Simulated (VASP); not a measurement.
# NaH (Fm-3m) in VASP: a series of runs

NaH is run at these levels: PBE, PBEsol; tasks: single point.

Everything below comes from runs of VASP 6.6.1. Logs are shortened: lines on timing, memory, paths and dates and some standing lists are left out, and cuts for length are marked.

## (1) The cell of the first run

Symmetry: Fm-3m, No. 225, cubic system. Conventional cell: a = 4.795 Å, b = 4.795 Å, c = 4.795 Å, α = 90.00°, β = 90.00°, γ = 90.00°. Within 3.2 Å of Na (site symmetry m-3m) lie 6 H at 2.40 Å. Within 3.2 Å of H (site symmetry m-3m) lie 6 Na at 2.40 Å.

## (2) Single point, PBE

Input file INCAR:

```
ALGO = Normal
EDIFF = 1E-6
ENCUT = 500
GGA = PE
GGA_COMPAT = False
ISIF = 2
ISMEAR = 0
LASPH = True
LCHARG = False
LREAL = False
LWAVE = False
NBANDS = 11
NELM = 120
PREC = Accurate
SIGMA = 0.01
```

Input file KPOINTS:

```
k-points
0
Gamma
  4 4 4
```

Input file POSCAR:

```
NaH
1.0
    0.0000000000      2.3975122917      2.3975122917
    2.3975122917      0.0000000000      2.3975122917
    2.3975122917      2.3975122917      0.0000000000
Na H
1 1
Direct
    0.0000000000      0.0000000000      0.0000000000
    0.5000000000      0.5000000000      0.5000000000
```

Potentials or basis: VASP PAW PBE potentials, release 64 (Na_pv, H).

On the command line:

```sh
> cat potpaw_PBE.64/Na_pv/POTCAR potpaw_PBE.64/H/POTCAR > POTCAR
> mpirun -np 1 vasp_std > vasp.out
```

OUTCAR:

```text
EDIFF = 1E-6
   ENCUT = 500
   GGA = PE
   ISIF = 2
   ISMEAR = 0
   LASPH = True
   LREAL = False
   NELM = 120
   PREC = Accurate

 ion  position               nearest neighbor table
   1  0.000  0.000  0.000-
   2  0.500  0.500  0.500-

  LATTYP: Found a face centered cubic cell.
 ALAT       =     4.7950245834

  Lattice vectors:

 A1 = (   0.0000000000,   2.3975122917,   2.3975122917)
 A2 = (   2.3975122917,   0.0000000000,   2.3975122917)
 A3 = (   2.3975122917,   2.3975122917,   0.0000000000)

Analysis of symmetry for initial positions (statically):
=====================================================================
 Subroutine PRICEL returns:
 Original cell was already a primitive cell.

 Routine SETGRP: Setting up the symmetry group for a
 face centered cubic supercell.

 Subroutine GETGRP returns: Found 48 space group operations
 (whereof 48 operations were pure point group operations)
 out of a pool of 48 trial point group operations.

The static configuration has the point symmetry O_h .

Analysis of symmetry for dynamics (positions and initial velocities):
=====================================================================
 Subroutine PRICEL returns:
 Original cell was already a primitive cell.

 Routine SETGRP: Setting up the symmetry group for a
 face centered cubic supercell.

 Subroutine GETGRP returns: Found 48 space group operations
 (whereof 48 operations were pure point group operations)
 out of a pool of 48 trial point group operations.

The dynamic configuration has the point symmetry O_h .

 Subroutine INISYM returns: Found 48 space group operations
 (whereof 48 operations are pure point group operations),
 and found     1 'primitive' translations

----------------------------------------------------------------------------------------

                                     Primitive cell

  volume of cell :      27.5621

  direct lattice vectors                    reciprocal lattice vectors
     0.000000000  2.397512292  2.397512292    -0.208549504  0.208549504  0.208549504
     2.397512292  0.000000000  2.397512292     0.208549504 -0.208549504  0.208549504
     2.397512292  2.397512292  0.000000000     0.208549504  0.208549504 -0.208549504

  length of vectors
     3.390594399  3.390594399  3.390594399     0.361218337  0.361218337  0.361218337

  position of ions in fractional coordinates (direct lattice)
     0.000000000  0.000000000  0.000000000
     0.500000000  0.500000000  0.500000000

  ion indices of the primitive-cell ions
   primitive index   ion index
                 1           1
                 2           2

----------------------------------------------------------------------------------------

 KPOINTS: k-points

Automatic generation of k-mesh.
 Grid dimensions read from file:
 generate k-points for:    4    4    4

 Generating k-lattice:

  Cartesian coordinates                     Fractional coordinates (reciprocal lattice)
    -0.052137376  0.052137376  0.052137376     0.250000000  0.000000000  0.000000000
     0.052137376 -0.052137376  0.052137376     0.000000000  0.250000000  0.000000000
     0.052137376  0.052137376 -0.052137376     0.000000000  0.000000000  0.250000000

  Length of vectors
     0.090304584  0.090304584  0.090304584

  Shift w.r.t. Gamma in fractional coordinates (k-lattice)
     0.000000000  0.000000000  0.000000000

 Subroutine IBZKPT returns following result:
 ===========================================

 Found      8 irreducible k-points:

 Following reciprocal coordinates:
            Coordinates               Weight
  0.000000  0.000000  0.000000      1.000000
  0.250000  0.000000  0.000000      8.000000
  0.500000  0.000000  0.000000      4.000000
  0.250000  0.250000  0.000000      6.000000
  0.500000  0.250000  0.000000     24.000000
 -0.250000  0.250000  0.000000     12.000000
  0.500000  0.500000  0.000000      3.000000
 -0.250000  0.500000  0.250000      6.000000
   k-points           NKPTS =      8   k-points in BZ     NKDIM =      8   number of bands    NBANDS=     11
   number of dos      NEDOS =    301   number of ions     NIONS =      2
   total plane-waves  NPLWV =  21952
   dimension x,y,z NGX =    28 NGY =   28 NGZ =   28
   dimension x,y,z NGXF=    56 NGYF=   56 NGZF=   56
   ions per type =               1   1
   NGX,Y,Z   is equivalent  to a cutoff of  13.73, 13.73, 13.73 a.u.
   NGXF,Y,Z  is equivalent  to a cutoff of  27.46, 27.46, 27.46 a.u.
 SYSTEM =  unknown system
   PREC   = accura    normal or accurate (medium, high low for compatibility)
   ISTART =      0    job   : 0-new  1-cont  2-samecut
   ICHARG =      2    charge: 1-file 2-atom 10-const
   ISPIN  =      1    spin polarized calculation?
   LNONCOLLINEAR =      F non collinear calculations
   LSORBIT =      F    spin-orbit coupling
   LASPH  =      T    aspherical Exc in radial PAW
   ENCUT  =  500.0 eV  36.75 Ry    6.06 a.u.   6.18  6.18  6.18*2*pi/ulx,y,z
   NELM   =    120;   NELMIN=  2; NELMDL= -5     # of ELM steps
   EDIFF  = 0.1E-05   stopping-criterion for ELM
   LREAL  =      F    real-space projection
   EDIFFG = 0.1E-04   stopping-criterion for IOM
   NSW    =      0    number of steps for IOM
   IBRION =     -1    ionic relax: 0-MD 1-quasi-New 2-CG
   NFREE  =      0    steps in history (QN), initial steepest desc. (CG)
   ISIF   =      2    stress and relaxation
   ISYM   =      2    0-nonsym 1-usesym 2-fastsym
   POTIM  = 0.5000    time-step for ionic-motion
   TEBEG  =    0.0;   TEEND  =   0.0 temperature during run
   PSTRESS=    0.0 pullay stress
   NELECT =       8.0000    total number of electrons
   NUPDOWN=      -1.0000    fix difference up-down
   EMIN   =  10.00;   EMAX   =-10.00  energy-range for DOS
   EFERMI =   0.00;   METHOD = LEGACY
   ISMEAR =     0;   SIGMA  =   0.01  broadening in eV -4-tet -1-fermi 0-gaus
   EFERMI_NEDOS =   21; number of points for ismear=-14 and -15
   IALGO  =     38    algorithm
   IMIX   =      4    mixing-type and parameters
     AMIX     =   0.40;   BMIX     =  1.00
     AMIX_MAG =   1.60;   BMIX_MAG =  1.00
  volume/ion in A,a.u.               =      13.78        93.00
  Fermi-wavevector in a.u.,A,eV,Ry     =   1.083929  2.048328 15.985500  1.174901
  Thomas-Fermi vector in A             =   2.220006
   LORBIT       =      0    0 simple, 1 ext, 2 COOP (PROOUT), +10 PAW based schemes
   GGA     = PE    functional components
   LHFCALC =     F    Hartree Fock is set to
   AEXX    =    0.0000 exact exchange contribution
   IVDW    =     0    specifies the selected vdW correction
   LEPSILON=     F    determine dielectric tensor
   LRPA    =     F    only Hartree local field effects (RPA)
 non-spin polarized calculation
 Gauss-broadening in eV      SIGMA  =   0.01
  energy-cutoff  :      500.00
  volume of cell :       27.56
 maximum number of plane-waves:       725
 NGX is ok and might be reduce to    28

 number of electron       7.9999992 magnetization

 Free energy of the ion-electron system (eV)
  ---------------------------------------------------
  ext. energy  EPLUGINS =         0.00000000
  ---------------------------------------------------
  free energy    TOTEN  =        -5.08617325 eV

  energy without entropy =       -5.08617325  energy(sigma->0) =       -5.08617325

 E-fermi :  -0.8891     XC(G=0):  -7.8490

 val. band max:       -1.0395102928   @ k =  -0.2500   0.5000   0.2500
 cond. band min:       2.7604866227   @ k =   0.5000   0.0000   0.0000
 fundamental gap:      3.7999969155
 Fermi energy:        -0.8891209207

 k-point     1 :       0.0000    0.0000    0.0000
  band No.  band energies     occupation
      1     -23.0997      2.00000
      2     -23.0997      2.00000
      3     -23.0997      2.00000
      4      -4.7231      2.00000
      5       9.5855      0.00000
      6      14.7378      0.00000
      7      14.7378      0.00000
      8      14.7378      0.00000
      9      15.6538      0.00000
     10      15.6538      0.00000
     11      15.6538      0.00000

 k-point     2 :       0.2500    0.0000    0.0000
  band No.  band energies     occupation
      1     -23.1508      2.00000
      2     -23.1057      2.00000
      3     -23.1057      2.00000
      4      -3.6724      2.00000
      5       6.2950      0.00000
      6      10.6474      0.00000
      7      13.1300      0.00000
      8      13.1300      0.00000
      9      16.6238      0.00000
     10      16.6238      0.00000
     11      18.0309      0.00000

 k-point     3 :       0.5000    0.0000    0.0000
  band No.  band energies     occupation
      1     -23.2010      2.00000
      2     -23.1118      2.00000
      3     -23.1118      2.00000
      4      -1.9069      2.00000
      5       2.7605      0.00000
      6       9.9041      0.00000
      7      12.4903      0.00000
      8      12.4903      0.00000
      9      15.5862      0.00000
     10      15.5862      0.00000
     11      18.1630      0.00000

 k-point     4 :       0.2500    0.2500    0.0000
  band No.  band energies     occupation
      1     -23.1477      2.00000
      2     -23.1168      2.00000
      3     -23.1168      2.00000
      4      -3.3558      2.00000
      5       6.5592      0.00000
      6      10.6920      0.00000
      7      11.0765      0.00000
      8      11.0765      0.00000
      9      13.9390      0.00000
     10      18.9350      0.00000
     11      21.5424      0.00000

 k-point     5 :       0.5000    0.2500    0.0000
  band No.  band energies     occupation
      1     -23.1813      2.00000
      2     -23.1372      2.00000
      3     -23.1229      2.00000
      4      -1.6762      2.00000
      5       4.0671      0.00000
      6       6.8259      0.00000
      7      10.6802      0.00000
      8      11.6351      0.00000
      9      16.0948      0.00000
     10      19.1714      0.00000
     11      19.5803      0.00000

 k-point     6 :      -0.2500    0.2500    0.0000
  band No.  band energies     occupation
      1     -23.1716      2.00000
      2     -23.1392      2.00000
      3     -23.1119      2.00000
      4      -2.2480      2.00000
      5       4.9053      0.00000
      6       6.4823      0.00000
      7      12.1518      0.00000
      8      12.6974      0.00000
      9      17.5854      0.00000
     10      17.9631      0.00000
     11      18.9917      0.00000

 k-point     7 :       0.5000    0.5000    0.0000
  band No.  band energies     occupation
      1     -23.1899      2.00000
      2     -23.1339      2.00000
      3     -23.1339      2.00000
      4      -1.2214      2.00000
      5       3.6449      0.00000
      6       9.0812      0.00000
      7       9.7795      0.00000
      8       9.7795      0.00000
      9      10.9709      0.00000
     10      23.0718      0.00000
     11      24.8590      0.00000

 k-point     8 :      -0.2500    0.5000    0.2500
  band No.  band energies     occupation
      1     -23.1619      2.00000
      2     -23.1619      2.00000
      3     -23.1362      2.00000
      4      -1.0395      2.00000
      5       5.0525      0.00000
      6       5.0525      0.00000
      7       7.4705      0.00000
      8      15.6133      0.00000
      9      16.9724      0.00000
     10      16.9724      0.00000
     11      18.5624      0.00000

------------------------ aborting loop because EDIFF is reached ----------------------------------------

  FORCE on cell =-STRESS in cart. coord.  units (eV):
  Direction    XX          YY          ZZ          XY          YZ          ZX
  --------------------------------------------------------------------------------------
  -------------------------------------------------------------------------------------
  Total        0.0834239      0.0834239      0.0834239     -0.0000000     -0.0000000      0.0000000
  in kB        4.8494034      4.8494034      4.8494034     -0.0000000     -0.0000000      0.0000000
  external PRESSURE =       4.8494034 kB  Pullay stress =       0.0000000 kB

 VOLUME and BASIS-vectors are now :
 -----------------------------------------------------------------------------
  energy-cutoff  :      500.00
  volume of cell :       27.56
      direct lattice vectors                 reciprocal lattice vectors
     0.000000000  2.397512292  2.397512292    -0.208549504  0.208549504  0.208549504
     2.397512292  0.000000000  2.397512292     0.208549504 -0.208549504  0.208549504
     2.397512292  2.397512292  0.000000000     0.208549504  0.208549504 -0.208549504

 POSITION                                       TOTAL-FORCE (eV/Angst)
 -----------------------------------------------------------------------------------
      0.00000      0.00000      0.00000        -0.000000     -0.000000     -0.000000
      2.39751      2.39751      2.39751         0.000000      0.000000      0.000000
 -----------------------------------------------------------------------------------
    total drift:                               -0.000000     -0.000000     -0.000000

  FREE ENERGIE OF THE ION-ELECTRON SYSTEM (eV)
  ---------------------------------------------------
  free  energy   TOTEN  =        -5.0861732471 eV

  energy  without entropy=       -5.0861732471  energy(sigma->0) =       -5.08617325
```

Run time: 8.6 s. Hardware: 1 thread of Intel Xeon 8259CL, shared host; peak memory 0.14 GiB.

Results:

| Property | Result |
| --- | --- |
| Free energy | -5.0862 eV |
| Pressure | 0.5 GPa |
| Band gap on the k mesh | 3.80 eV (least direct gap 4.67 eV) |

Levels at points of the mesh, in eV from the valence-band top:
| k point | band 1 | band 2 | band 3 | band 4 | band 5 | band 6 | band 7 | band 8 | band 9 |
| --- | --- | --- | --- | --- | --- | --- | --- | --- | --- |
| (0.00, 0.00, 0.00) | -22.06 | -22.06 | -22.06 | -3.68 | 10.62 | 15.78 | 15.78 | 15.78 | 16.69 |
| (0.50, 0.00, 0.00) | -22.16 | -22.07 | -22.07 | -0.87 | 3.80 | 10.94 | 13.53 | 13.53 | 16.63 |
| (0.50, 0.50, 0.00) | -22.15 | -22.09 | -22.09 | -0.18 | 4.68 | 10.12 | 10.82 | 10.82 | 12.01 |

Caveat: the k points lie up to 0.57 Å⁻¹ apart; the structure was generated, so it needn't be the stable form of NaH. A k mesh can miss the band edges.

## (3) Single point, PBEsol

Input file INCAR:

```
ALGO = Normal ; EDIFF = 1E-6
ENCUT = 500 ; GGA = PS
GGA_COMPAT = F ; ISIF = 2
ISMEAR = 0 ; LASPH = T
LCHARG = F ; LREAL = F
LWAVE = F ; NBANDS = 11
NELM = 120 ; PREC = Accurate
SIGMA = 0.01
```

Input file KPOINTS:

```
k-points
0
Gamma
  6 6 6
```

POSCAR is that of step 2.

Potentials or basis: VASP PAW PBE potentials, release 64 (Na_pv, H).

On the command line:

```sh
> cat potpaw_PBE.64/Na_pv/POTCAR potpaw_PBE.64/H/POTCAR > POTCAR
> mpirun -np 1 vasp_std > vasp.out
```

Run time: 11 s. Hardware: 1 thread of Intel Xeon 8259CL, shared host; peak memory 0.14 GiB.

Results (log left out):

| Quantity | Value |
| --- | --- |
| Free energy | -5.0858 eV |
| Pressure | -0.1 GPa |
| Band gap on the k mesh | 3.65 eV (least direct gap 4.51 eV) |

Levels at points of the mesh, in eV from the valence-band top:
| k point | band 2 | band 3 | band 4 | band 5 | band 6 | band 7 |
| --- | --- | --- | --- | --- | --- | --- |
| (0.00, 0.00, 0.00) | -21.91 | -21.91 | -3.74 | 10.67 | 15.62 | 15.62 |
| (0.50, 0.00, 0.00) | -21.92 | -21.92 | -0.86 | 3.65 | 10.84 | 13.42 |
| (0.50, 0.50, 0.00) | -21.95 | -21.95 | -0.14 | 4.50 | 9.91 | 10.69 |

Caveat: the structure was generated, so it needn't be the stable form of NaH; the PAW data sets were made with another functional, which shifts forces and pressure a little.
